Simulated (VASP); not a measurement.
# CdHg2Se3: single point with PBE

Crystal: CdHg2Se3.

```
Cd Hg Se
1.0
     2.20853   -3.82739    0.00153
    -6.61613   -3.82233    0.00627
     0.00567    0.00720  -10.79515
Cd Hg Se
2 4 6
Direct
  0.00035 0.00024 0.99938
  0.50017 0.50096 0.99914
  0.99830 0.66526 0.33247
  0.49961 0.16533 0.33240
  0.49950 0.83418 0.66702
  0.00211 0.33381 0.66813
  0.99964 0.99896 0.24843
  0.49865 0.49898 0.24828
  0.99969 0.66690 0.58332
  0.50143 0.16757 0.58325
  0.50029 0.83399 0.91877
  0.00026 0.33381 0.91941
```

```
Program             : VASP 6.6.1
Task                : single point
Functional          : PBE
Potentials or basis : VASP PAW PBE potentials, release 64 (Cd, Hg, Se)
Cutoff              : 520 eV
k mesh              : 6 × 4 × 2
Occupations         : gaussian, width 0.2 eV
Spin                : no spin polarisation
```

```yaml
Pressure: 0.2 GPa
Largest_force: 0.016 eV/Å
Band_gap_on_the_k_mesh: zero (filled and empty bands touch)
```

Forces in eV/Å, atoms in the order of the input:
```
Cd   0.001  0.001  0.016
Cd   0.004  0.001  0.011
Hg   0.000 -0.002 -0.005
Hg  -0.006 -0.003 -0.004
Hg   0.000  0.000 -0.015
Hg  -0.001  0.004 -0.010
Se   0.001 -0.001 -0.005
Se  -0.001 -0.004 -0.005
Se  -0.002 -0.002  0.014
Se   0.006  0.003  0.011
Se  -0.001  0.000 -0.004
Se   0.000  0.002 -0.003
```

Levels at points of the mesh, in eV from the Fermi level:
| k point | band 52 | band 53 | band 54 | band 55 | band 56 | band 57 |
| --- | --- | --- | --- | --- | --- | --- |
| (0.00, 0.00, 0.00) | -0.64 | -0.14 | -0.11 | -0.11 | 1.11 | 1.64 |
| (0.50, 0.00, 0.00) | -1.62 | -0.93 | -0.92 | 2.44 | 2.44 | 2.81 |
| (0.00, 0.50, 0.00) | -0.66 | -0.63 | -0.63 | 1.41 | 1.42 | 2.42 |
| (0.50, 0.50, 0.00) | -1.28 | -1.14 | -1.14 | 2.10 | 2.10 | 2.34 |
| (0.00, 0.00, 0.50) | -0.44 | -0.24 | -0.23 | 0.72 | 0.91 | 1.28 |
| (0.50, 0.00, 0.50) | -1.39 | -1.30 | -1.30 | 2.43 | 2.43 | 2.82 |
| (0.00, 0.50, 0.50) | -0.99 | -0.54 | -0.54 | 1.49 | 1.49 | 2.25 |
| (0.50, 0.50, 0.50) | -0.91 | -0.91 | -0.91 | 1.28 | 1.29 | 2.78 |

Wall time 20 min on 1 thread of Intel Xeon 8481C, on a shared host, peak memory 0.79 GiB.

Caveat: semilocal functionals underestimate gaps, and a narrow one can read as zero; spin-orbit coupling is left out, which moves the levels of the heavy elements.
